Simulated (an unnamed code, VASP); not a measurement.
**HgTe in VASP and in the unnamed code**

```xyz
6
Lattice="4.5234 0.0000 0.0000 -2.2617 3.9174 0.0000 0.0000 0.0000 10.2530" Properties=species:S:1:pos:R:3 pbc="T T T"
Hg    0.7884    1.3656    0.0000
Hg   -1.4733    2.5518    6.8353
Hg    2.9465    0.0000    3.4177
Te    1.0320    1.7875    5.1265
Te   -1.2297    2.1298    1.7088
Te    2.4593    0.0000    8.5442
```

Alike in both runs: task single point; functional PBE; dispersion D3(BJ); k mesh 12 × 12 × 4; occupations gaussian, width 0.02 eV; no spin polarisation.

```csv
,VASP,unnamed code
version,VASP 6.6.1,unnamed code
potentials or method,"VASP PAW PBE potentials, release 64 (Hg, Te), cutoff 520 eV","scalar-relativistic, plane waves, PAW"
valence electrons in the cell,54,108
```

```tsv
	VASP	unnamed code	unnamed code less VASP
gap on the k mesh at the Fermi level (eV)	0.41	0.43	+0.016
least direct gap on the mesh (eV)	0.62	0.63	+0.011
```

VASP's potentials hold 54 valence electrons a cell and the unnamed code's 108, so a difference there can come from the potentials and not from the codes.

Neither program's run includes spin-orbit coupling.

How long it took:

- unnamed code: 161 s of wall time on 1 thread of an Intel Xeon at 2.5 GHz (Skylake/Cascade Lake), started by `dft run input.yaml --threads 1 --pin off --max-ram 2560MiB --backend cpu --events-out ev --progress --plain --runs-dir out`.

Each time is that of a single run on a host shared with other jobs, which can slow it. A run may also have computed things that aren't shown. The unnamed code was a development build. These times show the scale of the cost.
